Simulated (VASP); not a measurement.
# HfN (Fm-3m) in VASP: single point with PBEsol+D3(BJ)

Aim: the single point of HfN with PBEsol+D3(BJ).

All numbers are computed with VASP 6.6.1; they aren't measurements. Logs are shortened: lines on timing, memory, paths and dates and some standing lists are left out, and cuts for length are marked.

## 1. The cell of the first run

Symmetry: Fm-3m, No. 225, cubic system. The conventional cell has a = 4.473 Å, b = 4.473 Å, c = 4.473 Å, α = 90.00°, β = 90.00°, γ = 90.00°. Within 3.0 Å of Hf (site symmetry m-3m) lie 6 N at 2.24 Å. Within 3.0 Å of N (site symmetry m-3m) lie 6 Hf at 2.24 Å.

## 2. Single point, PBEsol+D3(BJ)

The input, INCAR:

```
  PREC = Accurate
  ENCUT = 600
  EDIFF = 1E-6
  ISMEAR = -1
  SIGMA = 0.05
  LREAL = False
  LASPH = True
  NELM = 120
  ALGO = Normal
  ISIF = 2
  LWAVE = False
  LCHARG = True
  GGA = PS
  IVDW = 12
  LELF = True
  LVHAR = True
  NBANDS = 14
  GGA_COMPAT = False
```

The input, KPOINTS:

```
regular mesh
0
Gamma
  7 7 7
```

The input, POSCAR:

```
HfN
1.0
    0.0000000000      2.2366268473      2.2366268473
    2.2366268473      0.0000000000      2.2366268473
    2.2366268473      2.2366268473      0.0000000000
Hf N
1 1
Direct
    0.0000000000      0.0000000000      0.0000000000
    0.5000000000      0.5000000000      0.5000000000
```

Potentials or basis: VASP PAW PBE potentials, release 64 (Hf_pv, N).

Run with:

```console
$ cat potpaw_PBE.64/Hf_pv/POTCAR potpaw_PBE.64/N/POTCAR > POTCAR
$ mpirun -np 1 vasp_std > vasp.out
```

OUTCAR:

```text
PREC = Accurate
   ENCUT = 600
   EDIFF = 1E-6
   ISMEAR = -1
   LREAL = False
   LASPH = True
   NELM = 120
   ISIF = 2
   GGA = PS
   IVDW = 12
 IVDW          = 12

 ion  position               nearest neighbor table
   1  0.000  0.000  0.000-   2 2.24   2 2.24   2 2.24   2 2.24   2 2.24   2 2.24
   2  0.500  0.500  0.500-   1 2.24   1 2.24   1 2.24   1 2.24   1 2.24   1 2.24

  LATTYP: Found a face centered cubic cell.
 ALAT       =     4.4732536946

  Lattice vectors:

 A1 = (   0.0000000000,   2.2366268473,   2.2366268473)
 A2 = (   2.2366268473,   0.0000000000,   2.2366268473)
 A3 = (   2.2366268473,   2.2366268473,   0.0000000000)

Analysis of symmetry for initial positions (statically):
=====================================================================
 Subroutine PRICEL returns:
 Original cell was already a primitive cell.

 Routine SETGRP: Setting up the symmetry group for a
 face centered cubic supercell.

 Subroutine GETGRP returns: Found 48 space group operations
 (whereof 48 operations were pure point group operations)
 out of a pool of 48 trial point group operations.

The static configuration has the point symmetry O_h .

Analysis of symmetry for dynamics (positions and initial velocities):
=====================================================================
 Subroutine PRICEL returns:
 Original cell was already a primitive cell.

 Routine SETGRP: Setting up the symmetry group for a
 face centered cubic supercell.

 Subroutine GETGRP returns: Found 48 space group operations
 (whereof 48 operations were pure point group operations)
 out of a pool of 48 trial point group operations.

The dynamic configuration has the point symmetry O_h .

 Subroutine INISYM returns: Found 48 space group operations
 (whereof 48 operations are pure point group operations),
 and found     1 'primitive' translations

----------------------------------------------------------------------------------------

                                     Primitive cell

  volume of cell :      22.3775

  direct lattice vectors                    reciprocal lattice vectors
     0.000000000  2.236626847  2.236626847    -0.223550925  0.223550925  0.223550925
     2.236626847  0.000000000  2.236626847     0.223550925 -0.223550925  0.223550925
     2.236626847  2.236626847  0.000000000     0.223550925  0.223550925 -0.223550925

  length of vectors
     3.163068021  3.163068021  3.163068021     0.387201560  0.387201560  0.387201560

  position of ions in fractional coordinates (direct lattice)
     0.000000000  0.000000000  0.000000000
     0.500000000  0.500000000  0.500000000

  ion indices of the primitive-cell ions
   primitive index   ion index
                 1           1
                 2           2

----------------------------------------------------------------------------------------

 KPOINTS: regular mesh

Automatic generation of k-mesh.
 Grid dimensions read from file:
 generate k-points for:    7    7    7

 Generating k-lattice:

  Cartesian coordinates                     Fractional coordinates (reciprocal lattice)
    -0.031935846  0.031935846  0.031935846     0.142857143  0.000000000  0.000000000
     0.031935846 -0.031935846  0.031935846     0.000000000  0.142857143  0.000000000
     0.031935846  0.031935846 -0.031935846     0.000000000  0.000000000  0.142857143

  Length of vectors
     0.055314509  0.055314509  0.055314509

  Shift w.r.t. Gamma in fractional coordinates (k-lattice)
     0.000000000  0.000000000  0.000000000

 Subroutine IBZKPT returns following result:
 ===========================================

 Found     20 irreducible k-points:

 Following reciprocal coordinates:
            Coordinates               Weight
  0.000000  0.000000  0.000000      1.000000
  0.142857  0.000000  0.000000      8.000000
  0.285714  0.000000  0.000000      8.000000
  0.428571  0.000000  0.000000      8.000000
  0.142857  0.142857  0.000000      6.000000
  0.285714  0.142857  0.000000     24.000000
[... 12 lines left out ...]
 -0.428571  0.428571  0.142857     24.000000
 -0.285714  0.428571  0.142857     24.000000
   k-points           NKPTS =     20   k-points in BZ     NKDIM =     20   number of bands    NBANDS=     14
   number of dos      NEDOS =    301   number of ions     NIONS =      2
   total plane-waves  NPLWV =  21952
   dimension x,y,z NGX =    28 NGY =   28 NGZ =   28
   dimension x,y,z NGXF=    56 NGYF=   56 NGZF=   56
   ions per type =               1   1
   NGX,Y,Z   is equivalent  to a cutoff of  14.72, 14.72, 14.72 a.u.
   NGXF,Y,Z  is equivalent  to a cutoff of  29.43, 29.43, 29.43 a.u.
 SYSTEM =  unknown system
   PREC   = accura    normal or accurate (medium, high low for compatibility)
   ISTART =      0    job   : 0-new  1-cont  2-samecut
   ICHARG =      2    charge: 1-file 2-atom 10-const
   ISPIN  =      1    spin polarized calculation?
   LNONCOLLINEAR =      F non collinear calculations
   LSORBIT =      F    spin-orbit coupling
   LASPH  =      T    aspherical Exc in radial PAW
   ENCUT  =  600.0 eV  44.10 Ry    6.64 a.u.   6.32  6.32  6.32*2*pi/ulx,y,z
   NELM   =    120;   NELMIN=  2; NELMDL= -5     # of ELM steps
   EDIFF  = 0.1E-05   stopping-criterion for ELM
   LREAL  =      F    real-space projection
   EDIFFG = 0.1E-04   stopping-criterion for IOM
   NSW    =      0    number of steps for IOM
   IBRION =     -1    ionic relax: 0-MD 1-quasi-New 2-CG
   NFREE  =      0    steps in history (QN), initial steepest desc. (CG)
   ISIF   =      2    stress and relaxation
   ISYM   =      2    0-nonsym 1-usesym 2-fastsym
   POTIM  = 0.5000    time-step for ionic-motion
   TEBEG  =    0.0;   TEEND  =   0.0 temperature during run
   PSTRESS=    0.0 pullay stress
   NELECT =      15.0000    total number of electrons
   NUPDOWN=      -1.0000    fix difference up-down
   EMIN   =  10.00;   EMAX   =-10.00  energy-range for DOS
   EFERMI =   0.00;   METHOD = LEGACY
   ISMEAR =    -1;   SIGMA  =   0.05  broadening in eV -4-tet -1-fermi 0-gaus
   EFERMI_NEDOS =   21; number of points for ismear=-14 and -15
   IALGO  =     38    algorithm
   IMIX   =      4    mixing-type and parameters
     AMIX     =   0.40;   BMIX     =  1.00
     AMIX_MAG =   1.60;   BMIX_MAG =  1.00
  volume/ion in A,a.u.               =      11.19        75.51
  Fermi-wavevector in a.u.,A,eV,Ry     =   1.432743  2.707492 27.929405  2.052753
  Thomas-Fermi vector in A             =   2.552337
   LORBIT       =      0    0 simple, 1 ext, 2 COOP (PROOUT), +10 PAW based schemes
   GGA     = PS    functional components
   LHFCALC =     F    Hartree Fock is set to
   AEXX    =    0.0000 exact exchange contribution
   IVDW    =    12    specifies the selected vdW correction
   LEPSILON=     F    determine dielectric tensor
   LRPA    =     F    only Hartree local field effects (RPA)
 non-spin polarized calculation
  energy-cutoff  :      600.00
  volume of cell :       22.38
 maximum number of plane-waves:       757
 NGX is ok and might be reduce to    28

 number of electron      15.0000001 magnetization

 Free energy of the ion-electron system (eV)
  ---------------------------------------------------
  ext. energy  EPLUGINS =         0.00000000
  ---------------------------------------------------
  free energy    TOTEN  =       -22.97575125 eV

  energy without entropy =      -22.96841574  energy(sigma->0) =      -22.97208350

 E-fermi :   8.7047     XC(G=0): -13.0508

 val. band max:        8.4800202663   @ k =   0.1429   0.0000   0.0000
 cond. band min:       8.7313149491   @ k =   0.1429   0.0000   0.0000
 fundamental gap:      0.2512946829
 Fermi energy:         8.7047016766

 k-point     1 :       0.0000    0.0000    0.0000
  band No.  band energies     occupation
      1     -22.4677      2.00000
      2     -22.4677      2.00000
      3     -22.4677      2.00000
      4      -9.1571      2.00000
      5       5.4394      2.00000
      6       5.4394      2.00000
      7       5.4394      2.00000
      8       8.0797      1.99999
      9       8.0797      1.99999
     10       8.0797      1.99999
     11      10.4857      0.00000
     12      10.4857      0.00000
     13      10.5664      0.00000
     14      18.0778      0.00000

 k-point     2 :       0.1429    0.0000    0.0000
  band No.  band energies     occupation
      1     -22.6916      2.00000
      2     -22.4860      2.00000
      3     -22.4860      2.00000
      4      -8.6675      2.00000
      5       3.7842      2.00000
      6       4.4260      2.00000
      7       4.4260      2.00000
      8       8.4800      1.97789
      9       8.7313      0.73998
     10       8.7313      0.73998
     11      11.8519      0.00000
     12      11.9430      0.00000
     13      11.9430      0.00000
     14      19.6275      0.00000

 k-point     3 :       0.2857    0.0000    0.0000
  band No.  band energies     occupation
      1     -23.1581      2.00000
      2     -22.5267      2.00000
      3     -22.5267      2.00000
      4      -7.5003      2.00000
      5       1.3496      2.00000
      6       3.0306      2.00000
      7       3.0306      2.00000
      8       9.3566      0.00000
      9      10.2894      0.00000
     10      10.2894      0.00000
     11      13.8139      0.00000
     12      14.7261      0.00000
     13      14.7261      0.00000
     14      20.8525      0.00000

 k-point     4 :       0.4286    0.0000    0.0000
  band No.  band energies     occupation
      1     -23.5023      2.00000
      2     -22.5588      2.00000
      3     -22.5588      2.00000
      4      -6.3941      2.00000
      5      -0.3553      2.00000
      6       2.2357      2.00000
      7       2.2357      2.00000
      8      11.1407      0.00000
      9      12.0110      0.00000
     10      12.0110      0.00000
     11      13.6772      0.00000
     12      17.1972      0.00000
     13      17.1972      0.00000
     14      20.7188      0.00000

 k-point     5 :       0.1429    0.1429    0.0000
  band No.  band energies     occupation
      1     -22.6775      2.00000
      2     -22.5339      2.00000
      3     -22.5339      2.00000
      4      -8.5635      2.00000
      5       2.9448      2.00000
      6       4.8634      2.00000
      7       4.8634      2.00000
      8       7.1031      2.00000
      9       9.7155      0.00000
     10       9.7155      0.00000
     11      10.8372      0.00000
[... 208 lines left out ...]
 k-point    18 :      -0.4286    0.2857    0.1429
  band No.  band energies     occupation
      1     -23.3127      2.00000
      2     -22.8820      2.00000
      3     -22.6720      2.00000
      4      -6.9862      2.00000
      5       0.9205      2.00000
      6       2.6543      2.00000
      7       2.9454      2.00000
      8       9.1730      0.00017
      9      11.2748      0.00000
     10      13.0365      0.00000
     11      14.3278      0.00000
     12      16.5343      0.00000
     13      18.3944      0.00000
     14      19.5261      0.00000

 k-point    19 :      -0.4286    0.4286    0.1429
  band No.  band energies     occupation
      1     -23.2637      2.00000
      2     -22.9022      2.00000
      3     -22.8031      2.00000
      4      -7.5544      2.00000
      5       2.3768      2.00000
      6       3.2665      2.00000
      7       3.3090      2.00000
      8       7.2072      2.00000
      9      12.3056      0.00000
     10      13.6171      0.00000
     11      14.0445      0.00000
     12      15.4920      0.00000
     13      17.6817      0.00000
     14      19.3436      0.00000

 k-point    20 :      -0.2857    0.4286    0.1429
  band No.  band energies     occupation
      1     -23.1313      2.00000
      2     -23.1064      2.00000
      3     -22.7811      2.00000
      4      -7.2849      2.00000
      5       1.8580      2.00000
      6       2.9301      2.00000
      7       3.0512      2.00000
      8       8.9156      0.02901
      9      10.5780      0.00000
     10      13.8815      0.00000
     11      14.4987      0.00000
     12      15.2936      0.00000
     13      19.0843      0.00000
     14      20.7800      0.00000

------------------------ aborting loop because EDIFF is reached ----------------------------------------

 Edisp (eV)   -0.80002

 E8    (eV) :    -0.5615

  FORCE on cell =-STRESS in cart. coord.  units (eV):
  Direction    XX          YY          ZZ          XY          YZ          ZX
  --------------------------------------------------------------------------------------
  -------------------------------------------------------------------------------------
  Total      -0.30787    -0.30787    -0.30787    -0.00000     0.00000     0.00000
  in kB     -22.04292   -22.04292   -22.04292    -0.00000     0.00000     0.00000
  external pressure =      -22.04 kB  Pullay stress =        0.00 kB

 VOLUME and BASIS-vectors are now :
 -----------------------------------------------------------------------------
  energy-cutoff  :      600.00
  volume of cell :       22.38
      direct lattice vectors                 reciprocal lattice vectors
     0.000000000  2.236626847  2.236626847    -0.223550925  0.223550925  0.223550925
     2.236626847  0.000000000  2.236626847     0.223550925 -0.223550925  0.223550925
     2.236626847  2.236626847  0.000000000     0.223550925  0.223550925 -0.223550925

 POSITION                                       TOTAL-FORCE (eV/Angst)
 -----------------------------------------------------------------------------------
      0.00000      0.00000      0.00000        -0.000000     -0.000000     -0.000000
      2.23663      2.23663      2.23663         0.000000      0.000000      0.000000
 -----------------------------------------------------------------------------------
    total drift:                                0.000000      0.000000      0.000000

  FREE ENERGIE OF THE ION-ELECTRON SYSTEM (eV)
  ---------------------------------------------------
  free  energy   TOTEN  =       -23.7757755906 eV

  energy  without entropy=      -23.7684400748  energy(sigma->0) =      -23.77210783
```

Wall time 17 s (1 thread of Intel Xeon (Emerald Rapids), shared host); peak memory 0.17 GiB.

Results:

```yaml
Free_energy: -23.7758 eV
Pressure: -2.2 GPa
Band_gap_on_the_k_mesh: zero (an odd number of electrons rules out a gap without spin polarisation)
Dispersion_energy_per_atom: -0.400 eV
```

Levels at points of the mesh, in eV from the Fermi level:
| k point | band 4 | band 5 | band 6 | band 7 | band 8 | band 9 | band 10 | band 11 | band 12 | band 13 |
| --- | --- | --- | --- | --- | --- | --- | --- | --- | --- | --- |
| (0.00, 0.00, 0.00) | -17.86 | -3.27 | -3.27 | -3.27 | -0.63 | -0.63 | -0.63 | 1.78 | 1.78 | 1.86 |

Caveat: the PAW data sets were made with another functional, which shifts forces and pressure a little; spin-orbit coupling is left out, which moves the levels of the heavy elements; an odd number of electrons without spin polarisation forces a metal; a magnetic or distorted state may lie lower.

The gap in the log of VASP goes by the Fermi energy; the results here count the filled bands.